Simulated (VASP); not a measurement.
# GaN in VASP: single point with PBE+D4

Aim: the single point of GaN with PBE+D4.

Everything below comes from runs of VASP 6.6.1. Logs are shortened: lines on timing, memory, paths and dates and some standing lists are left out, and cuts for length are marked.

### 1 The cell of the first run

The cell holds a slab with vacuum, 2 atoms: a = 3.159 Å, b = 3.159 Å, c = 18.200 Å, α = 90.00°, β = 90.00°, γ = 120.00°.

### 2 Single point, PBE+D4

The input, INCAR:

```
PREC = Accurate ; ENCUT = 520
EDIFF = 1E-6 ; ISMEAR = 0
SIGMA = 0.04 ; LREAL = False
LASPH = True ; NELM = 120
ALGO = Normal ; ISIF = 2
LWAVE = False ; LCHARG = False
LDIPOL = True ; IDIPOL = 3
DIPOL = 0.5 0.5 0.399 ; GGA = PE
IVDW = 13 ; NBANDS = 16
GGA_COMPAT = False ; NELMDL = -8
```

The input, KPOINTS:

```
Automatic mesh
0
Gamma
  12 12 1
```

The input, POSCAR:

```
GaN
1.0
    3.1593951481      0.0000000000      0.0000000000
   -1.5796975741      2.7361164589      0.0000000000
    0.0000000000      0.0000000000     18.2000000000
Ga N
1 1
Direct
    0.3333333333      0.6666666667      0.3992472355
    0.6666666667      0.3333333333      0.3982056404
```

Potentials or basis: VASP PAW PBE potentials, release 64 (Ga_d, N).

Command:

```sh
$ cat potpaw_PBE.64/Ga_d/POTCAR potpaw_PBE.64/N/POTCAR > POTCAR
$ mpirun -np 1 vasp_std > vasp.out
```

OUTCAR:

```text
PREC = Accurate
   ENCUT = 520
   EDIFF = 1E-6
   ISMEAR = 0
   LREAL = False
   LASPH = True
   NELM = 120
   ISIF = 2
   GGA = PE
   IVDW = 13
   NELMDL = -8

 ion  position               nearest neighbor table
   1  0.333  0.667  0.399-   2 1.82   2 1.82   2 1.82
   2  0.667  0.333  0.398-   1 1.82   1 1.82   1 1.82

  LATTYP: Found a hexagonal cell.
 ALAT       =     3.1593951481
 C/A-ratio  =     5.7605962999

  Lattice vectors:

 A1 = (   3.1593951481,   0.0000000000,   0.0000000000)
 A2 = (  -1.5796975741,   2.7361164589,   0.0000000000)
 A3 = (   0.0000000000,   0.0000000000,  18.2000000000)

Analysis of symmetry for initial positions (statically):
=====================================================================
 Subroutine PRICEL returns:
 Original cell was already a primitive cell.

 Routine SETGRP: Setting up the symmetry group for a
 hexagonal supercell.

 Subroutine GETGRP returns: Found  6 space group operations
 (whereof  6 operations were pure point group operations)
 out of a pool of 24 trial point group operations.

The static configuration has the point symmetry C_3v.

Analysis of symmetry for dynamics (positions and initial velocities):
=====================================================================
 Subroutine PRICEL returns:
 Original cell was already a primitive cell.

 Routine SETGRP: Setting up the symmetry group for a
 hexagonal supercell.

 Subroutine GETGRP returns: Found  6 space group operations
 (whereof  6 operations were pure point group operations)
 out of a pool of 24 trial point group operations.

The dynamic configuration has the point symmetry C_3v.

 Subroutine INISYM returns: Found  6 space group operations
 (whereof  6 operations are pure point group operations),
 and found     1 'primitive' translations

----------------------------------------------------------------------------------------

                                     Primitive cell

  volume of cell :     157.3294

  direct lattice vectors                    reciprocal lattice vectors
     3.159395148  0.000000000  0.000000000     0.316516280  0.182740760  0.000000000
    -1.579697574  2.736116459  0.000000000     0.000000000  0.365481519  0.000000000
     0.000000000  0.000000000 18.200000000     0.000000000  0.000000000  0.054945055

  length of vectors
     3.159395148  3.159395148 18.200000000     0.365481519  0.365481519  0.054945055

  position of ions in fractional coordinates (direct lattice)
     0.333333333  0.666666667  0.399247235
     0.666666667  0.333333333  0.398205640

  ion indices of the primitive-cell ions
[... 76 lines left out ...]
   ISYM   =      2    0-nonsym 1-usesym 2-fastsym
   POTIM  = 0.5000    time-step for ionic-motion
   TEBEG  =    0.0;   TEEND  =   0.0 temperature during run
   PSTRESS=    0.0 pullay stress
   NELECT =      18.0000    total number of electrons
   NUPDOWN=      -1.0000    fix difference up-down
   EMIN   =  10.00;   EMAX   =-10.00  energy-range for DOS
   EFERMI =   0.00;   METHOD = LEGACY
   ISMEAR =     0;   SIGMA  =   0.04  broadening in eV -4-tet -1-fermi 0-gaus
   EFERMI_NEDOS =   21; number of points for ismear=-14 and -15
   IALGO  =     38    algorithm
   IMIX   =      4    mixing-type and parameters
     AMIX     =   0.40;   BMIX     =  1.00
     AMIX_MAG =   1.60;   BMIX_MAG =  1.00
  volume/ion in A,a.u.               =      78.66       530.86
  Fermi-wavevector in a.u.,A,eV,Ry     =   0.794747  1.501855  8.593755  0.631623
  Thomas-Fermi vector in A             =   1.900940
   LORBIT       =      0    0 simple, 1 ext, 2 COOP (PROOUT), +10 PAW based schemes
   GGA     = PE    functional components
   LHFCALC =     F    Hartree Fock is set to
   AEXX    =    0.0000 exact exchange contribution
   IVDW    =    13    specifies the selected vdW correction
   LEPSILON=     F    determine dielectric tensor
   LRPA    =     F    only Hartree local field effects (RPA)
 non-spin polarized calculation
 Gauss-broadening in eV      SIGMA  =   0.04
  energy-cutoff  :      520.00
  volume of cell :      157.33
 maximum number of plane-waves:      4260
 NGX is ok and might be reduce to    24
   NGX = 11   NGY = 11   NGZ = 67

 number of electron      18.0000008 magnetization

 dipolmoment           0.000000      0.000000     -0.005606 electrons x Angstroem

 Free energy of the ion-electron system (eV)
  ---------------------------------------------------
  ext. energy  EPLUGINS =         0.00000000
  ---------------------------------------------------
  free energy    TOTEN  =       -11.42499791 eV

  energy without entropy =      -11.42499791  energy(sigma->0) =      -11.42499791

 E-fermi :  -3.5854     XC(G=0):  -2.4350

 val. band max:       -3.8035034785   @ k =   0.3333   0.3333   0.0000
 cond. band min:      -1.3667486188   @ k =   0.0000   0.0000   0.0000
 fundamental gap:      2.4367548597
 Fermi energy:        -3.5853666933

 k-point     1 :       0.0000    0.0000    0.0000
  band No.  band energies     occupation
      1     -19.2663      2.00000
      2     -17.1114      2.00000
      3     -17.1114      2.00000
      4     -16.8055      2.00000
      5     -16.8055      2.00000
      6     -16.1625      2.00000
[... 338 lines left out ...]
      3     -16.9277      2.00000
      4     -16.8667      2.00000
      5     -16.7611      2.00000
      6     -14.5681      2.00000
[... 8 lines left out ...]
     15       7.5283      0.00000
     16       7.8996      0.00000

------------------------ aborting loop because EDIFF is reached ----------------------------------------

 vacuum level on the upper side and lower side of the slab       (xc-potential included)        -0.256        -0.147

  DFT-D4 for vdW energy calculation

  Edisp (eV):   -0.32896

  FORCE on cell =-STRESS in cart. coord.  units (eV):
  Direction    XX          YY          ZZ          XY          YZ          ZX
  --------------------------------------------------------------------------------------
  -------------------------------------------------------------------------------------
  Total       1.42432     1.42432    -0.01972    -0.00000     0.00000     0.00000
  in kB      14.50467    14.50467    -0.20079    -0.00000     0.00000     0.00000
  external pressure =        9.60 kB  Pullay stress =        0.00 kB

 VOLUME and BASIS-vectors are now :
 -----------------------------------------------------------------------------
  energy-cutoff  :      520.00
  volume of cell :      157.33
      direct lattice vectors                 reciprocal lattice vectors
     3.159395148  0.000000000  0.000000000     0.316516280  0.182740760  0.000000000
    -1.579697574  2.736116459  0.000000000     0.000000000  0.365481519  0.000000000
     0.000000000  0.000000000 18.200000000     0.000000000  0.000000000  0.054945055

 POSITION                                       TOTAL-FORCE (eV/Angst)
 -----------------------------------------------------------------------------------
     -0.00000      1.82408      7.26630        -0.000000      0.000000     -0.063081
      1.57970      0.91204      7.24734         0.000000      0.000000      0.063081
 -----------------------------------------------------------------------------------
    total drift:                                0.000005     -0.000003     -0.000517

  FREE ENERGIE OF THE ION-ELECTRON SYSTEM (eV)
  ---------------------------------------------------
  free  energy   TOTEN  =       -11.7539558560 eV

  energy  without entropy=      -11.7539558560  energy(sigma->0) =      -11.75395586

 vacuum level on the upper side and lower side of the slab         1.237         1.350
```

OSZICAR:

```text
N       E                     dE             d eps       ncg     rms          rms(c)
DAV:   1     0.118645260346E+03    0.11865E+03   -0.82065E+03   616   0.101E+03
DAV:   2     0.360393512236E+01   -0.11504E+03   -0.10714E+03   728   0.244E+02
DAV:   3    -0.137055833050E+02   -0.17310E+02   -0.17133E+02   704   0.899E+01
[... 21 lines left out ...]
DAV:  25    -0.114249790263E+02    0.57603E-04   -0.12633E-04   936   0.154E-01    0.318E-02
DAV:  26    -0.114249807364E+02   -0.17101E-05   -0.99122E-05   784   0.127E-01    0.491E-03
DAV:  27    -0.114249944971E+02   -0.13761E-04   -0.16409E-05   784   0.341E-02    0.170E-02
DAV:  28    -0.114249987195E+02   -0.42224E-05   -0.13417E-06   552   0.117E-02    0.151E-02
DAV:  29    -0.114249979096E+02    0.80989E-06   -0.54918E-06   792   0.386E-02
   1 F= -.11753956E+02 E0= -.11753956E+02  d E =-.380476E-16
```

stdout:

```text
POSCAR found type information on POSCAR GaN
 POSCAR found :  2 types and       2 ions
 scaLAPACK will be used
 LDA part: xc-table for (Slater+PW92), standard interpolation
 POSCAR, INCAR and KPOINTS ok, starting setup
 FFT: planning ... GRIDC
 FFT: planning ... GRID_SOFT
 FFT: planning ... GRID
 WAVECAR not read
 entering main loop
```

Wall time 74 s (1 thread of Intel Xeon 8481C, shared host); peak memory 0.27 GiB.

Results:

```yaml
Free_energy: -11.7540 eV
Largest_force: 0.063 eV/Å
Band_gap_on_the_k_mesh: 2.44 eV (least direct gap 2.62 eV)
Dispersion_energy_per_atom: -0.164 eV
```

Forces in eV/Å, atoms in the order of the input:
```
Ga   0.000  0.000 -0.063
N    0.000  0.000  0.063
```
